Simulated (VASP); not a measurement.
# SiSbSe (P6/mmm) in VASP: relaxation of cell and atoms with PBE

Aim: the relaxation of cell and atoms of SiSbSe with PBE.

Everything below comes from runs of VASP 6.6.1. Logs are shortened: lines on timing, memory, paths and dates and some standing lists are left out, and cuts for length are marked.

### 1 The cell of the first run

The structure is hexagonal, space group P6/mmm (No. 191). Conventional cell: a = 5.208 Å, b = 5.208 Å, c = 7.631 Å, α = 90.00°, β = 90.00°, γ = 120.00°. Within 4.0 Å of Si (site symmetry -6m2) lie 3 Si at 3.01 Å and 3 Sb at 3.01 Å and 2 Se at 3.82 Å. Sb (site symmetry 6/mmm) has 6 Se at 3.01 Å and 2 Sb at 3.82 Å within 4.0 Å. Sb (site symmetry 6/mmm) has 6 Si at 3.01 Å and 2 Sb at 3.82 Å within 4.0 Å. Within 4.0 Å of Se (site symmetry -6m2) lie 3 Se at 3.01 Å and 3 Sb at 3.01 Å and 2 Si at 3.82 Å.

The cell was generated, and may not be a known phase.

### 2 Relaxation of cell and atoms, PBE

File INCAR:

```
SYSTEM = SiSbSe
ALGO = Normal ; EDIFF = 1E-7
EDIFFG = -0.08 ; ENCUT = 500
GGA = PE ; GGA_COMPAT = .False.
IBRION = 2 ; ISIF = 3
ISMEAR = 0 ; LASPH = .True.
LCHARG = .False. ; LREAL = .False.
LWAVE = .False. ; NELM = 120
NELMIN = 4 ; NSW = 36
PREC = Accurate ; SIGMA = 0.2
```

File KPOINTS:

```
k-points
0
Gamma
  4 4 2
  0 0 0
```

File POSCAR:

```
SiSbSe
1.0
    5.2082870300      0.0000000000      0.0000000000
   -2.6041435200      4.5105088800      0.0000000000
    0.0000000000      0.0000000000      7.6309134500
Si Sb Se
2 2 2
Direct
    0.3333333300      0.6666666700      0.0000000000
    0.6666666700      0.3333333300      0.0000000000
    0.0000000000      0.0000000000      0.5000000000
    0.0000000000      0.0000000000      0.0000000000
    0.6666666700      0.3333333300      0.5000000000
    0.3333333300      0.6666666700      0.5000000000
```

Potentials or basis: VASP PAW PBE potentials, release 64 (Si, Sb, Se).

The run is started by

```
$ cat potpaw_PBE.64/Si/POTCAR potpaw_PBE.64/Sb/POTCAR potpaw_PBE.64/Se/POTCAR > POTCAR
$ mpirun -np 1 vasp_std > vasp.out
```

OUTCAR:

```text
SYSTEM = SiSbSe
   EDIFF = 1E-7
   EDIFFG = -0.08
   ENCUT = 500
   GGA = PE
   IBRION = 2
   ISIF = 3
   ISMEAR = 0
   LASPH = .True.
   LREAL = .False.
   NELM = 120
   NELMIN = 4
   NSW = 36
   PREC = Accurate

 ion  position               nearest neighbor table
   1  0.333  0.667  0.000-   2 3.01   2 3.01   4 3.01   4 3.01   4 3.01   2 3.01
   2  0.667  0.333  0.000-   1 3.01   1 3.01   4 3.01   4 3.01   4 3.01   1 3.01
   3  0.000  0.000  0.500-   5 3.01   6 3.01   5 3.01   6 3.01   5 3.01   6 3.01
   4  0.000  0.000  0.000-   1 3.01   2 3.01   2 3.01   1 3.01   2 3.01   1 3.01
   5  0.667  0.333  0.500-   3 3.01   3 3.01   3 3.01
   6  0.333  0.667  0.500-   3 3.01   3 3.01   3 3.01

  LATTYP: Found a hexagonal cell.
 ALAT       =     5.2082870300
 C/A-ratio  =     1.4651484079

  Lattice vectors:

 A1 = (   5.2082870300,   0.0000000000,   0.0000000000)
 A2 = (  -2.6041435200,   4.5105088800,   0.0000000000)
 A3 = (   0.0000000000,   0.0000000000,   7.6309134500)

Analysis of symmetry for initial positions (statically):
=====================================================================
 Subroutine PRICEL returns:
 Original cell was already a primitive cell.

 Routine SETGRP: Setting up the symmetry group for a
 hexagonal supercell.

 Subroutine GETGRP returns: Found 24 space group operations
 (whereof 24 operations were pure point group operations)
 out of a pool of 24 trial point group operations.

The static configuration has the point symmetry D_6h.

Analysis of symmetry for dynamics (positions and initial velocities):
=====================================================================
 Subroutine PRICEL returns:
 Original cell was already a primitive cell.

 Routine SETGRP: Setting up the symmetry group for a
 hexagonal supercell.

 Subroutine GETGRP returns: Found 24 space group operations
 (whereof 24 operations were pure point group operations)
 out of a pool of 24 trial point group operations.

The dynamic configuration has the point symmetry D_6h.

 Subroutine INISYM returns: Found 24 space group operations
 (whereof 24 operations are pure point group operations),
 and found     1 'primitive' translations

----------------------------------------------------------------------------------------

                                     Primitive cell

  volume of cell :     179.2656

  direct lattice vectors                    reciprocal lattice vectors
     5.208287030  0.000000000  0.000000000     0.192001707  0.110852237  0.000000000
    -2.604143520  4.510508880  0.000000000     0.000000000  0.221704474  0.000000000
     0.000000000  0.000000000  7.630913450     0.000000000  0.000000000  0.131045910

  length of vectors
     5.208287030  5.208287034  7.630913450     0.221704474  0.221704474  0.131045910

  position of ions in fractional coordinates (direct lattice)
     0.333333330  0.666666670  0.000000000
     0.666666670  0.333333330  0.000000000
     0.000000000  0.000000000  0.500000000
     0.000000000  0.000000000  0.000000000
     0.666666670  0.333333330  0.500000000
     0.333333330  0.666666670  0.500000000

  ion indices of the primitive-cell ions
   primitive index   ion index
                 1           1
                 2           2
                 3           3
                 4           4
                 5           5
                 6           6

----------------------------------------------------------------------------------------

 KPOINTS: k-points

Automatic generation of k-mesh.
 Grid dimensions read from file:
 generate k-points for:    4    4    2

 Generating k-lattice:

  Cartesian coordinates                     Fractional coordinates (reciprocal lattice)
     0.048000427  0.027713059  0.000000000     0.250000000  0.000000000  0.000000000
     0.000000000  0.055426119  0.000000000     0.000000000  0.250000000  0.000000000
     0.000000000  0.000000000  0.065522955     0.000000000  0.000000000  0.500000000

  Length of vectors
     0.055426119  0.055426119  0.065522955

  Shift w.r.t. Gamma in fractional coordinates (k-lattice)
     0.000000000  0.000000000  0.000000000

 Subroutine IBZKPT returns following result:
 ===========================================

 Found      8 irreducible k-points:

 Following reciprocal coordinates:
            Coordinates               Weight
  0.000000  0.000000  0.000000      1.000000
  0.250000  0.000000  0.000000      6.000000
  0.500000  0.000000  0.000000      3.000000
  0.250000  0.250000  0.000000      6.000000
  0.000000  0.000000  0.500000      1.000000
  0.250000  0.000000  0.500000      6.000000
  0.500000  0.000000  0.500000      3.000000
  0.250000  0.250000  0.500000      6.000000
   k-points           NKPTS =      8   k-points in BZ     NKDIM =      8   number of bands    NBANDS=     19
   number of dos      NEDOS =    301   number of ions     NIONS =      6
   total plane-waves  NPLWV =  89600
   dimension x,y,z NGX =    40 NGY =   40 NGZ =   56
   dimension x,y,z NGXF=    80 NGYF=   80 NGZF=  112
   ions per type =               2   2   2
   NGX,Y,Z   is equivalent  to a cutoff of  12.77, 12.77, 12.20 a.u.
   NGXF,Y,Z  is equivalent  to a cutoff of  25.54, 25.54, 24.40 a.u.
 SYSTEM =  SiSbSe
   PREC   = accura    normal or accurate (medium, high low for compatibility)
   ISTART =      0    job   : 0-new  1-cont  2-samecut
   ICHARG =      2    charge: 1-file 2-atom 10-const
   ISPIN  =      1    spin polarized calculation?
   LNONCOLLINEAR =      F non collinear calculations
   LSORBIT =      F    spin-orbit coupling
   LASPH  =      T    aspherical Exc in radial PAW
   ENCUT  =  500.0 eV  36.75 Ry    6.06 a.u.   9.50  9.50 13.91*2*pi/ulx,y,z
   NELM   =    120;   NELMIN=  4; NELMDL= -5     # of ELM steps
   EDIFF  = 0.1E-06   stopping-criterion for ELM
   LREAL  =      F    real-space projection
   EDIFFG = -.8E-01   stopping-criterion for IOM
   NSW    =     36    number of steps for IOM
   IBRION =      2    ionic relax: 0-MD 1-quasi-New 2-CG
   NFREE  =      1    steps in history (QN), initial steepest desc. (CG)
   ISIF   =      3    stress and relaxation
   ISYM   =      2    0-nonsym 1-usesym 2-fastsym
   POTIM  = 0.5000    time-step for ionic-motion
   TEBEG  =    0.0;   TEEND  =   0.0 temperature during run
   PSTRESS=    0.0 pullay stress
   NELECT =      30.0000    total number of electrons
   NUPDOWN=      -1.0000    fix difference up-down
   EMIN   =  10.00;   EMAX   =-10.00  energy-range for DOS
   EFERMI =   0.00;   METHOD = LEGACY
   ISMEAR =     0;   SIGMA  =   0.20  broadening in eV -4-tet -1-fermi 0-gaus
   EFERMI_NEDOS =   21; number of points for ismear=-14 and -15
   IALGO  =     38    algorithm
   IMIX   =      4    mixing-type and parameters
     AMIX     =   0.40;   BMIX     =  1.00
     AMIX_MAG =   1.60;   BMIX_MAG =  1.00
  volume/ion in A,a.u.               =      29.88       201.62
  Fermi-wavevector in a.u.,A,eV,Ry     =   0.902159  1.704833 11.073649  0.813890
  Thomas-Fermi vector in A             =   2.025328
   LORBIT       =      0    0 simple, 1 ext, 2 COOP (PROOUT), +10 PAW based schemes
   GGA     = PE    functional components
   LHFCALC =     F    Hartree Fock is set to
   AEXX    =    0.0000 exact exchange contribution
   IVDW    =     0    specifies the selected vdW correction
   LEPSILON=     F    determine dielectric tensor
   LRPA    =     F    only Hartree local field effects (RPA)
 conjugate gradient relaxation of ions
 non-spin polarized calculation
 Gauss-broadening in eV      SIGMA  =   0.20
  energy-cutoff  :      500.00
  volume of cell :      179.27
 maximum number of plane-waves:      4599
 NGX is ok and might be reduce to    40

--------------------------------------- Ionic step        1  -------------------------------------------

 number of electron      30.0000002 magnetization

 Free energy of the ion-electron system (eV)
  ---------------------------------------------------
  ext. energy  EPLUGINS =         0.00000000
  ---------------------------------------------------
  free energy    TOTEN  =       -22.23820417 eV

  energy without entropy =      -22.15453524  energy(sigma->0) =      -22.19636970

 E-fermi :   3.8095     XC(G=0):  -8.8059

 val. band max:        3.8034802780   @ k =   0.0000   0.0000   0.5000
 cond. band min:       3.8437867587   @ k =   0.2500   0.0000   0.0000
 fundamental gap:      0.0403064806
 Fermi energy:         3.8094680087

 k-point     1 :       0.0000    0.0000    0.0000
  band No.  band energies     occupation
      1      -9.9505      2.00000
      2      -7.1109      2.00000
      3      -6.9792      2.00000
      4      -3.5546      2.00000
      5      -1.4916      2.00000
      6      -0.6238      2.00000
[... 11 lines left out ...]
     18       4.1948      0.00644
     19       6.5818      0.00000
[... 414 lines left out ...]
 POSITION                                       TOTAL-FORCE (eV/Angst)
 -----------------------------------------------------------------------------------
     -0.00000      2.86840      0.00000         0.000000     -0.000000      0.000000
      2.48410      1.43420      0.00000        -0.000000      0.000000     -0.000000
      0.00000     -0.00000      3.06033         0.000000      0.000000      0.000000
      0.00000      0.00000      0.00000         0.000000      0.000000      0.000000
      2.48410      1.43420      3.06033        -0.000000      0.000000      0.000000
     -0.00000      2.86840      3.06033         0.000000     -0.000000      0.000000
 -----------------------------------------------------------------------------------
    total drift:                                0.000000     -0.000000      0.000000

  FREE ENERGIE OF THE ION-ELECTRON SYSTEM (eV)
  ---------------------------------------------------
  free  energy   TOTEN  =       -23.5756616887 eV

  energy  without entropy=      -23.5084536756  energy(sigma->0) =      -23.54205768

--------------------------------------- Ionic step        8  -------------------------------------------

 number of electron      29.9999998 magnetization

 E-fermi :   6.8849     XC(G=0): -10.0715

 val. band max:        6.8563066819   @ k =   0.0000   0.0000   0.5000
 cond. band min:       6.8964064848   @ k =   0.5000   0.0000   0.5000
 fundamental gap:      0.0400998029
 Fermi energy:         6.8848955196

 k-point     1 :       0.0000    0.0000    0.0000
  band No.  band energies     occupation
      1      -8.2452      2.00000
      2      -4.8429      2.00000
      3      -4.4449      2.00000
      4      -1.2290      2.00000
      5       0.5716      2.00000
      6       2.0896      2.00000
[... 11 lines left out ...]
     18       8.5717      0.00000
     19      11.7698      0.00000
[... 174 lines left out ...]
 POSITION                                       TOTAL-FORCE (eV/Angst)
 -----------------------------------------------------------------------------------
     -0.00000      2.92795      0.00000        -0.000000      0.000000      0.000000
      2.53568      1.46398      0.00000         0.000000      0.000000     -0.000000
     -2.53568      4.39193      3.06034        -0.000000      0.000000      0.000000
     -2.53568      4.39193      0.00000        -0.000000      0.000000      0.000000
      2.53568      1.46398      3.06034        -0.000000      0.000000      0.000000
     -0.00000      2.92795      3.06034         0.000000     -0.000000      0.000000
 -----------------------------------------------------------------------------------
    total drift:                                0.000000     -0.000000      0.000000

  FREE ENERGIE OF THE ION-ELECTRON SYSTEM (eV)
  ---------------------------------------------------
  free  energy   TOTEN  =       -23.7388976599 eV

  energy  without entropy=      -23.6638399904  energy(sigma->0) =      -23.70136883

--------------------------------------- Ionic step        9  -------------------------------------------

 number of electron      29.9999999 magnetization

 Free energy of the ion-electron system (eV)
  ---------------------------------------------------
  ext. energy  EPLUGINS =         0.00000000
  ---------------------------------------------------
  free energy    TOTEN  =       -23.75210969 eV

  energy without entropy =      -23.67382692  energy(sigma->0) =      -23.71296830

 E-fermi :   6.6848     XC(G=0):  -9.9991

 val. band max:        6.6808617403   @ k =   0.5000   0.0000   0.5000
 cond. band min:       6.7277235528   @ k =   0.2500   0.0000   0.0000
 fundamental gap:      0.0468618125
 Fermi energy:         6.6848236404

 k-point     1 :       0.0000    0.0000    0.0000
  band No.  band energies     occupation
      1      -8.2779      2.00000
      2      -5.0428      2.00000
      3      -4.5339      2.00000
      4      -1.4785      2.00000
      5       0.4842      2.00000
      6       1.7867      2.00000
[... 11 lines left out ...]
     18       8.4779      0.00000
     19      11.5365      0.00000
[... 174 lines left out ...]
 POSITION                                       TOTAL-FORCE (eV/Angst)
 -----------------------------------------------------------------------------------
     -0.00000      2.95397      0.00000        -0.000000     -0.000000     -0.000000
      2.55822      1.47699      0.00000         0.000000      0.000000      0.000000
      0.00000     -0.00000      3.06034        -0.000000     -0.000000     -0.000000
      0.00000      0.00000      0.00000        -0.000000     -0.000000     -0.000000
      2.55822      1.47699      3.06034         0.000000      0.000000     -0.000000
     -0.00000      2.95397      3.06034        -0.000000      0.000000     -0.000000
 -----------------------------------------------------------------------------------
    total drift:                                0.000000     -0.000000      0.000000

  FREE ENERGIE OF THE ION-ELECTRON SYSTEM (eV)
  ---------------------------------------------------
  free  energy   TOTEN  =       -23.7521096939 eV

  energy  without entropy=      -23.6738269160  energy(sigma->0) =      -23.71296830

 reached required accuracy - stopping structural energy minimisation
```

Wall time 3.6 min (1 thread of Intel Xeon 8481C, shared host); peak memory 0.31 GiB.

What came out:

```yaml
Free_energy: -23.7521 eV
Relaxed_volume: 23.13 Å³/atom
Relaxed_cell: a = 5.116 Å, b = 5.116 Å, c = 6.121 Å, α = 90.00°, β = 90.00°, γ = 120.00°
Space_group_after_relaxing_to_0.1_Å: P6/mmm (No. 191)
Energy_gained_by_relaxing: 252.3 meV/atom
Ionic_steps: 9
Pressure_after_relaxing: -0.1 GPa
Band_gap_on_the_k_mesh: zero (bands 15 and 16 overlap by 3.53 eV)
```

Step by step:
| step | energy change (eV) | largest force (eV/Å) | pressure (GPa) | volume (Å³) |
| --- | --- | --- | --- | --- |
| 1 | 0.0000 | 0.0000 | -4.95 | 179.27 |
| 2 | -0.5461 | 0.0000 | -0.26 | 156.34 |
| 3 | -0.5904 | 0.0000 | 1.74 | 150.15 |
| 4 | -0.9500 | 0.0000 | 2.34 | 143.49 |
| 5 | -1.1684 | 0.0000 | 8.29 | 123.51 |
| 6 | -1.3259 | 0.0000 | 4.60 | 132.63 |
| 7 | -1.3375 | 0.0000 | 5.17 | 130.84 |
| 8 | -1.5007 | 0.0000 | 1.28 | 136.33 |
| 9 | -1.5139 | 0.0000 | -0.14 | 138.76 |

Final structure:
```
CELL_PARAMETERS angstrom
5.11643 0.00000 0.00000
-2.55822 4.43096 0.00000
0.00000 0.00000 6.12069
ATOMIC_POSITIONS crystal
Si 0.33333 0.66667 0.00000
Si 0.66667 0.33333 0.00000
Sb 0.00000 0.00000 0.50000
Sb 0.00000 0.00000 0.00000
Se 0.66667 0.33333 0.50000
Se 0.33333 0.66667 0.50000
```

Caveat: the k points lie up to 0.51 Å⁻¹ apart in the final cell, too coarse for converged energies and pressures of a metal; the volume moved by over 15 % at a fixed basis, so the end points are rough; spin-orbit coupling is left out, which moves the levels of the heavy elements.

The gap in the log of VASP goes by the Fermi energy; the results here count the filled bands.